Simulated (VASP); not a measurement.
# Hf2C (P4_2/mnm) in VASP: single point with PBE

Aim: the single point of Hf2C with PBE.

Everything below comes from runs of VASP 6.6.1. Logs are shortened: lines on timing, memory, paths and dates and some standing lists are left out, and cuts for length are marked.

**1. The cell of the first run**

Symmetry: P4_2/mnm, No. 136, tetragonal system. The conventional cell has a = 5.426 Å, b = 5.426 Å, c = 3.359 Å, α = 90.00°, β = 90.00°, γ = 90.00°. Hf (site symmetry m2m) has 3 C at 2.28 to 2.29 Å and 11 Hf at 3.11 to 3.36 Å within 3.4 Å. Within 3.0 Å of C (site symmetry mmm) lie 6 Hf at 2.28 to 2.29 Å.

**2. Single point, PBE**

Contents of INCAR:

```
SYSTEM = Hf2C
PREC = Accurate ; ENCUT = 520
EDIFF = 1E-6 ; ISMEAR = 0
SIGMA = 0.1 ; LREAL = .FALSE.
LASPH = .TRUE. ; NELM = 80
ALGO = Normal ; ISIF = 2
LWAVE = .FALSE. ; LCHARG = .FALSE.
GGA = PE ; NBANDS = 33
```

Contents of KPOINTS:

```
regular mesh
0
G
  8 8 12
  0 0 0
```

Contents of POSCAR:

```
Hf2C
1.0
    5.4258937463      0.0000000000      0.0000000000
    0.0000000000      5.4258937463      0.0000000000
    0.0000000000      0.0000000000      3.3585167744
Hf C
4 2
Direct
    0.2974874395      0.2974874395      0.0000000000
    0.7025125605      0.7025125605      0.0000000000
    0.7974874395      0.2025125605      0.5000000000
    0.2025125605      0.7974874395      0.5000000000
    0.0000000000      0.0000000000      0.0000000000
    0.5000000000      0.5000000000      0.5000000000
```

Potentials or basis: VASP PAW PBE potentials, release 64 (Hf_pv, C).

On the command line:

```
$ cat potpaw_PBE.64/Hf_pv/POTCAR potpaw_PBE.64/C/POTCAR > POTCAR
$ mpirun -np 1 vasp_std > vasp.out
```

OUTCAR:

```text
SYSTEM = Hf2C
   PREC = Accurate
   ENCUT = 520
   EDIFF = 1E-6
   ISMEAR = 0
   LREAL = .FALSE.
   LASPH = .TRUE.
   NELM = 80
   ISIF = 2
   GGA = PE

 ion  position               nearest neighbor table
   1  0.297  0.297  0.000-   5 2.28   6 2.29   6 2.29   2 3.11   4 3.23   3 3.23   4 3.23   3 3.23
                             4 3.23   4 3.23   3 3.23   3 3.23
   2  0.703  0.703  0.000-   5 2.28   6 2.29   6 2.29   1 3.11   4 3.23   3 3.23   4 3.23   3 3.23
                             3 3.23   3 3.23   4 3.23   4 3.23
   3  0.797  0.203  0.500-   6 2.28   5 2.29   5 2.29   4 3.11   1 3.23   1 3.23   2 3.23   2 3.23
                             2 3.23   2 3.23   1 3.23   1 3.23
   4  0.203  0.797  0.500-   6 2.28   5 2.29   5 2.29   3 3.11   1 3.23   1 3.23   2 3.23   2 3.23
                             1 3.23   1 3.23   2 3.23   2 3.23
   5  0.000  0.000  0.000-   1 2.28   2 2.28   3 2.29   4 2.29   3 2.29   4 2.29
   6  0.500  0.500  0.500-   3 2.28   4 2.28   1 2.29   2 2.29   1 2.29   2 2.29

  LATTYP: Found a simple tetragonal cell.
 ALAT       =     5.4258937463
 C/A-ratio  =     0.6189794588

  Lattice vectors:

 A1 = (   5.4258937463,   0.0000000000,   0.0000000000)
 A2 = (   0.0000000000,   5.4258937463,   0.0000000000)
 A3 = (   0.0000000000,   0.0000000000,   3.3585167744)

Analysis of symmetry for initial positions (statically):
=====================================================================
 Subroutine PRICEL returns:
 Original cell was already a primitive cell.

 Routine SETGRP: Setting up the symmetry group for a
 simple tetragonal supercell.

 Subroutine GETGRP returns: Found 16 space group operations
 (whereof  8 operations were pure point group operations)
 out of a pool of 16 trial point group operations.

The static configuration has the point symmetry D_2h.
 The point group associated with its full space group is D_4h.

Analysis of symmetry for dynamics (positions and initial velocities):
=====================================================================
 Subroutine PRICEL returns:
 Original cell was already a primitive cell.

 Routine SETGRP: Setting up the symmetry group for a
 simple tetragonal supercell.

 Subroutine GETGRP returns: Found 16 space group operations
 (whereof  8 operations were pure point group operations)
 out of a pool of 16 trial point group operations.

The dynamic configuration has the point symmetry D_2h.
 The point group associated with its full space group is D_4h.

 Subroutine INISYM returns: Found 16 space group operations
 (whereof  8 operations are pure point group operations),
 and found     1 'primitive' translations

[... 107 lines left out ...]
   NFREE  =      0    steps in history (QN), initial steepest desc. (CG)
   ISIF   =      2    stress and relaxation
   ISYM   =      2    0-nonsym 1-usesym 2-fastsym
   POTIM  = 0.5000    time-step for ionic-motion
   TEBEG  =    0.0;   TEEND  =   0.0 temperature during run
   PSTRESS=    0.0 pullay stress
   NELECT =      48.0000    total number of electrons
   NUPDOWN=      -1.0000    fix difference up-down
   EMIN   =  10.00;   EMAX   =-10.00  energy-range for DOS
   EFERMI =   0.00;   METHOD = LEGACY
   ISMEAR =     0;   SIGMA  =   0.10  broadening in eV -4-tet -1-fermi 0-gaus
   EFERMI_NEDOS =   21; number of points for ismear=-14 and -15
   IALGO  =     38    algorithm
   IMIX   =      4    mixing-type and parameters
     AMIX     =   0.40;   BMIX     =  1.00
     AMIX_MAG =   1.60;   BMIX_MAG =  1.00
  volume/ion in A,a.u.               =      16.48       111.21
  Fermi-wavevector in a.u.,A,eV,Ry     =   1.286644  2.431405 22.523818  1.655454
  Thomas-Fermi vector in A             =   2.418706
   LORBIT       =      0    0 simple, 1 ext, 2 COOP (PROOUT), +10 PAW based schemes
   GGA     = PE    functional components
   LHFCALC =     F    Hartree Fock is set to
   AEXX    =    0.0000 exact exchange contribution
   IVDW    =     0    specifies the selected vdW correction
   LEPSILON=     F    determine dielectric tensor
   LRPA    =     F    only Hartree local field effects (RPA)
 non-spin polarized calculation
 Gauss-broadening in eV      SIGMA  =   0.10
  energy-cutoff  :      520.00
  volume of cell :       98.88
 maximum number of plane-waves:      2684
   NGX = 21   NGY = 21   NGZ = 13

 number of electron      48.0000005 magnetization

 Free energy of the ion-electron system (eV)
  ---------------------------------------------------
  ext. energy  EPLUGINS =         0.00000000
  ---------------------------------------------------
  free energy    TOTEN  =       -61.89598589 eV

  energy without entropy =      -61.88037757  energy(sigma->0) =      -61.88818173

 E-fermi :   4.9472     XC(G=0): -11.5838

 val. band max:        4.9438036270   @ k =   0.3750   0.2500   0.4167
 cond. band min:       4.9521491092   @ k =   0.3750   0.0000   0.3333
 fundamental gap:      0.0083454822
 Fermi energy:         4.9472417600

 k-point     1 :       0.0000    0.0000    0.0000
  band No.  band energies     occupation
      1     -25.5504      2.00000
      2     -25.4196      2.00000
      3     -25.2862      2.00000
      4     -25.2862      2.00000
      5     -25.1200      2.00000
      6     -24.9336      2.00000
[... 853 lines left out ...]
     32       8.8811      0.00000
     33       9.5747      0.00000

 [... further k-points ...]

------------------------ aborting loop because EDIFF is reached ----------------------------------------

  FORCE on cell =-STRESS in cart. coord.  units (eV):
  Direction    XX          YY          ZZ          XY          YZ          ZX
  --------------------------------------------------------------------------------------
  -------------------------------------------------------------------------------------
  Total       -0.3297383     -0.3297383     -0.3356111     -0.0000000      0.0000000      0.0000000
  in kB       -5.3430572     -5.3430572     -5.4382199     -0.0000000      0.0000000      0.0000000
  external PRESSURE =      -5.3747781 kB  Pullay stress =       0.0000000 kB

 VOLUME and BASIS-vectors are now :
 -----------------------------------------------------------------------------
  energy-cutoff  :      520.00
  volume of cell :       98.88
      direct lattice vectors                 reciprocal lattice vectors
     5.425893746  0.000000000  0.000000000     0.184301434  0.000000000  0.000000000
     0.000000000  5.425893746  0.000000000     0.000000000  0.184301434  0.000000000
     0.000000000  0.000000000  3.358516774     0.000000000  0.000000000  0.297750485

 POSITION                                       TOTAL-FORCE (eV/Angst)
 -----------------------------------------------------------------------------------
      1.61414      1.61414      0.00000         0.006541      0.006541      0.000000
      3.81176      3.81176      0.00000        -0.006541     -0.006541      0.000000
      4.32708      1.09881      1.67926         0.006541     -0.006541      0.000000
      1.09881      4.32708      1.67926        -0.006541      0.006541      0.000000
      0.00000      0.00000      0.00000         0.000000      0.000000      0.000000
      2.71295      2.71295      1.67926         0.000000      0.000000      0.000000
 -----------------------------------------------------------------------------------
    total drift:                                0.000000      0.000000      0.000000

  FREE ENERGIE OF THE ION-ELECTRON SYSTEM (eV)
  ---------------------------------------------------
  free  energy   TOTEN  =       -61.8959858894 eV

  energy  without entropy=      -61.8803775726  energy(sigma->0) =      -61.88818173
```

Wall time 6 min (1 thread of Intel Xeon Platinum 8259CL at 2.50GHz (Skylake/Cascade Lake), shared host); peak memory 0.39 GiB.

Results:

```
Free energy            : -61.8960 eV
Pressure               : -0.5 GPa
Largest force          : 0.009 eV/Å
Band gap on the k mesh : zero (bands 24 and 25 overlap by 2.07 eV)
```

Forces in eV/Å, atoms in the order of the input:
```
Hf   0.007  0.007  0.000
Hf  -0.007 -0.007  0.000
Hf   0.007 -0.007  0.000
Hf  -0.007  0.007  0.000
C    0.000  0.000  0.000
C    0.000  0.000  0.000
```

Caveat: spin-orbit coupling is left out, which moves the levels of the heavy elements.
